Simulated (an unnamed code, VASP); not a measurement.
GaN: VASP beside the unnamed code

```
CELL_PARAMETERS angstrom
0.00000 2.22646 2.22646
2.22646 0.00000 2.22646
2.22646 2.22646 0.00000
ATOMIC_POSITIONS crystal
Ga 0.00000 0.00000 0.00000
N 0.25000 0.25000 0.25000
```

Change from the starting cell: hydrostatic strain -1.0%.

Alike in both runs: task single point; functional r2SCAN; k mesh 10 × 10 × 10; non-collinear spin, spin-orbit coupling.

|  | VASP | unnamed code |
| --- | --- | --- |
| version | VASP 6.6.1 | unnamed code |
| potentials or method | VASP PAW PBE potentials, release 64 (Ga_d, N) | plane waves, PAW |
| plane-wave cutoff (eV) | 520 | 500 |
| occupations | gaussian, width 0.01 eV | fixed |
| valence electrons in the cell | 18 | 18 |

```tsv
	VASP	unnamed code	unnamed code less VASP
pressure (GPa)	7.5	6.3	-1.18
```

VASP's potentials were made for PBE, not for r2SCAN.

Time and hardware:

- unnamed code: 5.2 s of wall time on 1 NVIDIA H100 GPU, with 2 threads of an AMD EPYC 7R13 (Zen 3).

Each time is that of a single run on a shared host, so it is rough. A time includes anything else that the run computed. The unnamed code was a development build. These times show the scale of the cost.
